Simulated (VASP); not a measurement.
# BN (P-6m2) in VASP: notebook

BN is run at these levels: HSE06, PBE; tasks: single point, relaxation of cell and atoms.

All numbers are computed with VASP 6.6.1; they aren't measurements. Logs are shortened: lines on timing, memory, paths and dates and some standing lists are left out, and cuts for length are marked.

**1. The cell of the first run**

The structure is hexagonal, space group P-6m2 (No. 187). Conventional cell: a = 2.512 Å, b = 2.512 Å, c = 8.352 Å, α = 90.00°, β = 90.00°, γ = 120.00°. Within 1.9 Å of B (site symmetry -6m2) lie 3 N at 1.45 Å. Within 1.9 Å of B (site symmetry -6m2) lie 3 N at 1.45 Å. Within 1.9 Å of N (site symmetry -6m2) lie 3 B at 1.45 Å. N (site symmetry -6m2) has 3 B at 1.45 Å within 1.9 Å.

**2. Single point, HSE06**

Input file POSCAR:

```
BN
1.0
    2.5121490623      0.0000000000      0.0000000000
   -1.2560745311      2.1755849060      0.0000000000
    0.0000000000      0.0000000000      8.3518967055
B N
2 2
Direct
    0.0000000000      0.0000000000      0.5000000000
    0.3333333333      0.6666666667      0.0000000000
    0.3333333333      0.6666666667      0.5000000000
    0.6666666667      0.3333333333      0.0000000000
```

Input file INCAR.step1:

```
PREC     = Accurate       # precision mode
ENCUT    = 520            # plane-wave cutoff, eV
EDIFF    = 1E-5           # SCF threshold, eV
ISMEAR   = 0              # smearing method
SIGMA    = 0.02           # smearing width, eV
LREAL    = False          # projectors in reciprocal space
LASPH    = True           # aspherical terms in the spheres
NELM     = 80             # most SCF steps
ALGO     = Normal         # electronic algorithm
ISIF     = 2              # what is computed and relaxed
LWAVE    = True           # write WAVECAR
LCHARG   = False          # write CHGCAR
GGA      = PE             # functional
NBANDS   = 16             # bands
KPAR     = 2
```

Input file INCAR.step2:

```
PREC     = Accurate       # precision mode
ENCUT    = 520            # plane-wave cutoff, eV
EDIFF    = 1E-7           # SCF threshold, eV
ISMEAR   = 0              # smearing method
SIGMA    = 0.02           # smearing width, eV
LREAL    = False          # projectors in reciprocal space
LASPH    = True           # aspherical terms in the spheres
NELM     = 80             # most SCF steps
ALGO     = Normal         # electronic algorithm
ISIF     = 2              # what is computed and relaxed
LWAVE    = False          # write WAVECAR
LCHARG   = False          # write CHGCAR
GGA      = PE             # functional
LHFCALC  = True           # exact exchange
HFSCREEN = 0.2079         # screening, 1/A
PRECFOCK = Normal       
ISTART   = 1            
NBANDS   = 16             # bands
KPAR     = 2
```

Input file KPOINTS:

```
regular mesh
0
Gamma
  12 12 2
```

Potentials or basis: VASP PAW PBE potentials, release 64 (B, N).

The run is started by

```sh
$ cat potpaw_PBE.64/B/POTCAR potpaw_PBE.64/N/POTCAR > POTCAR
$ cp INCAR.step1 INCAR
$ mpirun -np 2 vasp_std > vasp.out
$ cp INCAR.step2 INCAR
$ mpirun -np 2 vasp_std > vasp.out
```

OUTCAR:

```text
PREC = Accurate
   ENCUT = 520
   EDIFF = 1E-7
   ISMEAR = 0
   LREAL = False
   LASPH = True
   NELM = 80
   ISIF = 2
   GGA = PE
   LHFCALC = True
   HFSCREEN = 0.2079
   PRECFOCK = Normal
   ISTART = 1

 ion  position               nearest neighbor table
   1  0.000  0.000  0.500-   3 1.45   3 1.45   3 1.45
   2  0.333  0.667  0.000-   4 1.45   4 1.45   4 1.45
   3  0.333  0.667  0.500-   1 1.45   1 1.45   1 1.45
   4  0.667  0.333  0.000-   2 1.45   2 1.45   2 1.45

  LATTYP: Found a hexagonal cell.
 ALAT       =     2.5121490623
 C/A-ratio  =     3.3246023617

  Lattice vectors:

 A1 = (   2.5121490623,   0.0000000000,   0.0000000000)
 A2 = (  -1.2560745311,   2.1755849060,   0.0000000000)
 A3 = (   0.0000000000,   0.0000000000,   8.3518967055)

Analysis of symmetry for initial positions (statically):
=====================================================================
 Subroutine PRICEL returns:
 Original cell was already a primitive cell.

 Routine SETGRP: Setting up the symmetry group for a
 hexagonal supercell.

 Subroutine GETGRP returns: Found 12 space group operations
 (whereof 12 operations were pure point group operations)
 out of a pool of 24 trial point group operations.

The static configuration has the point symmetry D_3h.

Analysis of symmetry for dynamics (positions and initial velocities):
=====================================================================
 Subroutine PRICEL returns:
 Original cell was already a primitive cell.

 Routine SETGRP: Setting up the symmetry group for a
 hexagonal supercell.

 Subroutine GETGRP returns: Found 12 space group operations
 (whereof 12 operations were pure point group operations)
 out of a pool of 24 trial point group operations.

The dynamic configuration has the point symmetry D_3h.

 Subroutine INISYM returns: Found 12 space group operations
 (whereof 12 operations are pure point group operations),
 and found     1 'primitive' translations

----------------------------------------------------------------------------------------

                                     Primitive cell

  volume of cell :      45.6464

  direct lattice vectors                    reciprocal lattice vectors
     2.512149062  0.000000000  0.000000000     0.398065551  0.229823253  0.000000000
    -1.256074531  2.175584906  0.000000000     0.000000000  0.459646506  0.000000000
     0.000000000  0.000000000  8.351896705     0.000000000  0.000000000  0.119733282

  length of vectors
     2.512149062  2.512149062  8.351896705     0.459646506  0.459646506  0.119733282

  position of ions in fractional coordinates (direct lattice)
     0.000000000  0.000000000  0.500000000
     0.333333333  0.666666667  0.000000000
     0.333333333  0.666666667  0.500000000
     0.666666667  0.333333333  0.000000000

  ion indices of the primitive-cell ions
   primitive index   ion index
                 1           1
                 2           2
                 3           3
                 4           4

----------------------------------------------------------------------------------------

 KPOINTS: regular mesh

Automatic generation of k-mesh.
 Grid dimensions read from file:
 generate k-points for:   12   12    2

 Generating k-lattice:

  Cartesian coordinates                     Fractional coordinates (reciprocal lattice)
     0.033172129  0.019151938  0.000000000     0.083333333  0.000000000  0.000000000
     0.000000000  0.038303875  0.000000000     0.000000000  0.083333333  0.000000000
     0.000000000  0.000000000  0.059866641     0.000000000  0.000000000  0.500000000

  Length of vectors
     0.038303875  0.038303875  0.059866641

  Shift w.r.t. Gamma in fractional coordinates (k-lattice)
     0.000000000  0.000000000  0.000000000

 Subroutine IBZKPT returns following result:
 ===========================================

 Found     38 irreducible k-points:

 Following reciprocal coordinates:
            Coordinates               Weight
  0.000000  0.000000  0.000000      1.000000
  0.083333 -0.000000  0.000000      6.000000
  0.166667 -0.000000  0.000000      6.000000
  0.250000 -0.000000  0.000000      6.000000
  0.333333 -0.000000  0.000000      6.000000
  0.416667  0.000000  0.000000      6.000000
[... 16 lines left out ...]
  0.250000 -0.000000  0.500000      6.000000
  0.333333 -0.000000  0.500000      6.000000
 [... further k-points ...]
   k-points           NKPTS =     38   k-points in BZ     NKDIM =    288   number of bands    NBANDS=     16
   number of dos      NEDOS =    301   number of ions     NIONS =      4
   total plane-waves  NPLWV =  25600
   dimension x,y,z NGX =    20 NGY =   20 NGZ =   64
   dimension x,y,z NGXF=    40 NGYF=   40 NGZF=  128
   ions per type =               2   2
   NGX,Y,Z   is equivalent  to a cutoff of  13.24, 13.24, 12.74 a.u.
   NGXF,Y,Z  is equivalent  to a cutoff of  26.47, 26.47, 25.48 a.u.
 SYSTEM =  unknown system
   PREC   = accura    normal or accurate (medium, high low for compatibility)
   ISTART =      1    job   : 0-new  1-cont  2-samecut
   ICHARG =      0    charge: 1-file 2-atom 10-const
   ISPIN  =      1    spin polarized calculation?
   LNONCOLLINEAR =      F non collinear calculations
   LSORBIT =      F    spin-orbit coupling
   LASPH  =      T    aspherical Exc in radial PAW
   ENCUT  =  520.0 eV  38.22 Ry    6.18 a.u.   4.67  4.67 15.53*2*pi/ulx,y,z
   NELM   =     80;   NELMIN=  2; NELMDL=  0     # of ELM steps
   EDIFF  = 0.1E-06   stopping-criterion for ELM
   LREAL  =      F    real-space projection
   EDIFFG = 0.1E-05   stopping-criterion for IOM
   NSW    =      0    number of steps for IOM
   IBRION =     -1    ionic relax: 0-MD 1-quasi-New 2-CG
   NFREE  =      0    steps in history (QN), initial steepest desc. (CG)
   ISIF   =      2    stress and relaxation
   ISYM   =      3    0-nonsym 1-usesym 2-fastsym
   POTIM  = 0.5000    time-step for ionic-motion
   TEBEG  =    0.0;   TEEND  =   0.0 temperature during run
   PSTRESS=    0.0 pullay stress
   NELECT =      16.0000    total number of electrons
   NUPDOWN=      -1.0000    fix difference up-down
   EMIN   =  10.00;   EMAX   =-10.00  energy-range for DOS
   EFERMI =   0.00;   METHOD = LEGACY
   ISMEAR =     0;   SIGMA  =   0.02  broadening in eV -4-tet -1-fermi 0-gaus
   EFERMI_NEDOS =   21; number of points for ismear=-14 and -15
   IALGO  =     38    algorithm
   IMIX   =      1    mixing-type and parameters
     AMIX     =   0.40;   BMIX     =  1.00
     AMIX_MAG =   1.60;   BMIX_MAG =  1.00
  volume/ion in A,a.u.               =      11.41        77.01
  Fermi-wavevector in a.u.,A,eV,Ry     =   1.154284  2.181280 18.128012  1.332371
  Thomas-Fermi vector in A             =   2.290922
   LORBIT       =      0    0 simple, 1 ext, 2 COOP (PROOUT), +10 PAW based schemes
   GGA     = PE    functional components
   LHFCALC =     T    Hartree Fock is set to
   PRECFOCK=normal    Normal, Fast or Accurate (Low or Medium for compatibility)
   ENCUT4O =  -1.0   cutoff for four orbital integrals eV
   NKREDX  =     1    reduce k-point grid by
   NKREDY  =     1    reduce k-point grid by
   NKREDZ  =     1    reduce k-point grid by
   AEXX    =    0.2500 exact exchange contribution
   HFSCREEN=    0.2079 screening length (either q_TF or 0.3 A-1)
   HFSCREENC=   0.2079 screening length for correlation (either q_TF or 0.3 A-1)
   ENCUTFOCK=  -1.0 apply spherical cutoff to Coloumb kernel
   IVDW    =     0    specifies the selected vdW correction
   LEPSILON=     F    determine dielectric tensor
   LRPA    =     F    only Hartree local field effects (RPA)
 non-spin polarized calculation
 Gauss-broadening in eV      SIGMA  =   0.02
  energy-cutoff  :      520.00
  volume of cell :       45.65
 maximum number of plane-waves:      1267
 NGX is ok and might be reduce to    20

 number of electron      15.9999998 magnetization

 Free energy of the ion-electron system (eV)
  ---------------------------------------------------
  ext. energy  EPLUGINS =         0.00000000
  ---------------------------------------------------
  free energy    TOTEN  =       -40.80654441 eV

  energy without entropy =      -40.80654441  energy(sigma->0) =      -40.80654441

 E-fermi :  -0.0325     XC(G=0):  -7.1301

 val. band max:       -0.2008805984   @ k =   0.3333   0.3333   0.5000
 cond. band min:       5.2631896212   @ k =   0.0000   0.0000   0.0000
 fundamental gap:      5.4640702196
 Fermi energy:        -0.0325366790

 k-point     1 :       0.0000    0.0000    0.0000
  band No.  band energies     occupation
      1     -19.6295      2.00000
      2     -19.5864      2.00000
      3      -6.1912      2.00000
      4      -5.5646      2.00000
      5      -1.8010      2.00000
      6      -1.8010      2.00000
[... 8 lines left out ...]
     15      13.0624      0.00000
     16      14.2931      0.00000

 k-point     2 :       0.0833   -0.0000    0.0000
  band No.  band energies     occupation
      1     -19.4849      2.00000
      2     -19.4427      2.00000
      3      -5.9911      2.00000
      4      -5.3718      2.00000
      5      -2.4033      2.00000
      6      -2.3937      2.00000
[... 8 lines left out ...]
     15      13.6886      0.00000
     16      13.8750      0.00000

 k-point     3 :       0.1667   -0.0000    0.0000
  band No.  band energies     occupation
      1     -19.0595      2.00000
      2     -19.0198      2.00000
      3      -5.3987      2.00000
      4      -4.8029      2.00000
      5      -3.9311      2.00000
      6      -3.9185      2.00000
[... 8 lines left out ...]
     15      14.4578      0.00000
     16      15.3762      0.00000
[... 362 lines left out ...]
 k-point    23 :       0.2500   -0.0000    0.5000
  band No.  band energies     occupation
      1     -18.3696      2.00000
      2     -18.3611      2.00000
      3      -5.8694      2.00000
      4      -5.8610      2.00000
      5      -4.1829      2.00000
      6      -4.1750      2.00000
[... 8 lines left out ...]
     15      17.1192      0.00000
     16      17.1881      0.00000

 k-point    24 :       0.3333   -0.0000    0.5000
  band No.  band energies     occupation
      1     -17.5208      2.00000
      2     -17.5122      2.00000
      3      -7.7998      2.00000
      4      -7.7914      2.00000
      5      -4.2039      2.00000
      6      -4.1952      2.00000
[... 8 lines left out ...]
     15      17.6547      0.00000
     16      18.1379      0.00000

 [... further k-points ...]

------------------------ aborting loop because EDIFF is reached ----------------------------------------

  FORCE on cell =-STRESS in cart. coord.  units (eV):
  Direction    XX          YY          ZZ          XY          YZ          ZX
  --------------------------------------------------------------------------------------
  -------------------------------------------------------------------------------------
  Total       -1.5835075     -1.5835075     -0.0563457     -0.0000000      0.0000000     -0.0000000
  in kB      -55.5807191    -55.5807191     -1.9777189     -0.0000000      0.0000000     -0.0000000
  external PRESSURE =     -37.7130524 kB  Pullay stress =       0.0000000 kB

 VOLUME and BASIS-vectors are now :
 -----------------------------------------------------------------------------
  energy-cutoff  :      520.00
  volume of cell :       45.65
      direct lattice vectors                 reciprocal lattice vectors
     2.512149062  0.000000000  0.000000000     0.398065551  0.229823253  0.000000000
    -1.256074531  2.175584906  0.000000000     0.000000000  0.459646506  0.000000000
     0.000000000  0.000000000  8.351896705     0.000000000  0.000000000  0.119733282

 POSITION                                       TOTAL-FORCE (eV/Angst)
 -----------------------------------------------------------------------------------
      0.00000      0.00000      4.17595        -0.000000      0.000000      0.000000
     -0.00000      1.45039      0.00000         0.000000      0.000000      0.000000
     -0.00000      1.45039      4.17595         0.000000      0.000000      0.000000
      1.25607      0.72519      0.00000         0.000000     -0.000000      0.000000
 -----------------------------------------------------------------------------------
    total drift:                                0.000001     -0.000000     -0.000001

  FREE ENERGIE OF THE ION-ELECTRON SYSTEM (eV)
  ---------------------------------------------------
  free  energy   TOTEN  =       -40.8065444051 eV

  energy  without entropy=      -40.8065444051  energy(sigma->0) =      -40.80654441
```

Run time: 69 min. Hardware: 2 MPI ranks of Intel Xeon Platinum 8259CL at 2.50GHz (Skylake/Cascade Lake), shared host; peak memory 0.3 GiB.

Results:

| Item | Value |
| --- | --- |
| Free energy | -40.8065 eV |
| Pressure | -3.8 GPa |
| Band gap on the k mesh | 5.46 eV (least direct gap 6.04 eV) |

Caveat: the stress differs along the axes, from -6 to -0 GPa; the PAW data sets were made with another functional, which shifts forces and pressure a little; this functional lacks dispersion, which binds layers or chains, so the pressure and a relaxed spacing across them are unreliable.

**3. Relaxation of cell and atoms, PBE**

This run uses another cell than the first one, of 10.73 Å³/atom.

Input file INCAR:

```
SYSTEM = BN
PREC = Accurate
ENCUT = 1330
EDIFF = 1E-7
ISMEAR = 0
SIGMA = 0.02
LREAL = .False.
LASPH = .True.
NELM = 120
ALGO = Normal
ISIF = 3
LWAVE = .False.
LCHARG = .False.
GGA = PE
IBRION = 2
NSW = 100
EDIFFG = -0.01
GGA_COMPAT = .False.
NELMIN = 4
```

Input file KPOINTS:

```
Automatic mesh
0
Gamma
  12 12 4
  0 0 0
```

Input file POSCAR:

```
BN
1.0
    2.5121118924      0.0000000000      0.0000000000
   -1.2560559462      2.1755527160      0.0000000000
    0.0000000000      0.0000000000      7.8552204390
B N
2 2
Direct
    0.0000000000      0.0000000000      0.5000000000
    0.3333333333      0.6666666667      0.0000000000
    0.3333333333      0.6666666667      0.5000000000
    0.6666666667      0.3333333333      0.0000000000
```

Potentials or basis: VASP PAW PBE potentials, release 64 (B_h, N_h).

The run is started by

```sh
$ cat potpaw_PBE.64/B_h/POTCAR potpaw_PBE.64/N_h/POTCAR > POTCAR
$ mpirun -np 1 vasp_std > vasp.out
```

It took 4.4 min on 1 thread of Intel Xeon Platinum 8259CL at 2.50GHz (Skylake/Cascade Lake), shared host; peak memory 0.35 GiB.

Results (log left out):

* Free energy: -35.2519 eV
* Relaxed volume: 10.73 Å³/atom
* Relaxed cell: a = 2.511 Å, b = 2.511 Å, c = 7.856 Å, α = 90.00°, β = 90.00°, γ = 120.00°
* Space group after relaxing (to 0.1 Å): P-6m2 (No. 187)
* Energy gained by relaxing: 0.0 meV/atom
* Ionic steps: 3
* Pressure after relaxing: 0.0 GPa
* Band gap on the k mesh: 4.53 eV (least direct gap 4.63 eV)

Final structure:
```yaml
crystal:
  lattice:
    - [2.51136, 0.00000, 0.00000]
    - [-1.25568, 2.17490, 0.00000]
    - [0.00000, 0.00000, 7.85608]
  atoms:
    - { symbol: B, position: [0.00000, 0.00000, 0.50000] }
    - { symbol: B, position: [0.33333, 0.66667, 0.00000] }
    - { symbol: N, position: [0.33333, 0.66667, 0.50000] }
    - { symbol: N, position: [0.66667, 0.33333, 0.00000] }
```

Levels at points of the mesh, in eV from the valence-band top:
| k point | band 5 | band 6 | band 7 | band 8 | band 9 | band 10 | band 11 | band 12 |
| --- | --- | --- | --- | --- | --- | --- | --- | --- |
| (0.00, 0.00, 0.00) | -1.37 | -1.37 | -1.35 | -1.35 | 4.53 | 8.35 | 10.76 | 11.51 |
| (0.50, 0.00, 0.00) | -4.14 | -4.12 | -1.03 | -0.81 | 4.54 | 5.08 | 9.54 | 9.72 |
| (0.00, 0.00, 0.50) | -1.37 | -1.37 | -1.35 | -1.35 | 6.05 | 6.06 | 11.52 | 11.53 |
| (0.50, 0.00, 0.50) | -4.14 | -4.12 | -0.92 | -0.90 | 4.74 | 4.75 | 9.72 | 9.74 |

Caveat: this functional lacks dispersion, which binds layers or chains, so the pressure and a relaxed spacing across them are unreliable.
